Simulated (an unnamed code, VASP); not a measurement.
# One calculation of Ni, two programs

INCAR

```
SYSTEM = Ni
PREC     = Accurate       ! precision mode
ENCUT    = 520            ! plane-wave cutoff, eV
EDIFF    = 1E-6           ! SCF threshold, eV
ISMEAR   = -1             ! smearing method
SIGMA    = 0.05           ! smearing width, eV
LREAL    = .FALSE.        ! projectors in reciprocal space
LASPH    = .TRUE.         ! aspherical terms in the spheres
NELM     = 150            ! most SCF steps
ALGO     = Normal         ! electronic algorithm
ISIF     = 2              ! what is computed and relaxed
LWAVE    = .FALSE.        ! write WAVECAR
LCHARG   = .FALSE.        ! write CHGCAR
ISPIN    = 2              ! spin polarisation
MAGMOM   = 0.607          ! initial moments
LORBIT   = 11             ! projections on sites
LMAXMIX  = 4              ! l up to which the mixer works
GGA      = CA             ! functional
NBANDS   = 15             ! bands
```

File KPOINTS:

```
regular mesh
0
G
  26 26 26
  0 0 0
```

Contents of POSCAR:

```
Ni
1.0
    0.0000000000      1.7124645921      1.7124645921
    1.7124645921      0.0000000000      1.7124645921
    1.7124645921      1.7124645921      0.0000000000
Ni
1
Direct
    0.0000000000      0.0000000000      0.0000000000
```

Input for the unnamed code:

```yaml
crystal:
  lattice:
    - [0.0, 1.7124645921, 1.7124645921]
    - [1.7124645921, 0.0, 1.7124645921]
    - [1.7124645921, 1.7124645921, 0.0]
  atoms:
    - { symbol: Ni, position: [0.0, 0.0, 0.0], spin: 0.607 }
hamiltonian:
  xc: lda
  pseudopotentials:
    kind: paw
    paw:
      Ni: "pseudopotentials/Ni.paw"
basis:
  ecutwfc: 420
  fft_grid_basis: typed
kpoints:
  mp_grid: { grid: [26, 26, 26], shift: [0, 0, 0] }
magnetization:
  spin_polarized: true
scf:
  occupations: { method: fermi_dirac, width: 0.05 }
output:
  stress: true
```

Alike in both runs: task single point; functional LDA; k mesh 26 × 26 × 26; occupations fermi-dirac, width 0.05 eV; collinear spin.

```csv
,VASP,unnamed code
version,VASP 6.6.1,unnamed code
potentials or method,"VASP PAW LDA potentials, release 64 (Ni)","plane waves (420 eV) with PAW, scalar-relativistic"
plane-wave cutoff (eV),520,420
valence electrons in the cell,10,18
```

VASP gave:

```
pressure (GPa)                                                : -0.5
net moment per atom (μB)                                      : 0.57
size of the moment on the site where the two differ most (μB) : 0.57
```

Question: Estimate the unnamed code's values.

Answer: Pressure (GPa): -0.4; net moment per atom (μB): 0.58; size of the moment on the site where the two differ most (μB): 0.61.

The unnamed code warns that its potentials were made for another functional, while VASP's fit it. LDA's correlation is that of Perdew and Zunger in VASP and of Perdew and Wang (1992) in the unnamed code. Site moments also hang on the region over which each program counts them. VASP's potentials hold 10 valence electrons a cell and the unnamed code's 18, so a difference there can come from the potentials and not from the codes.
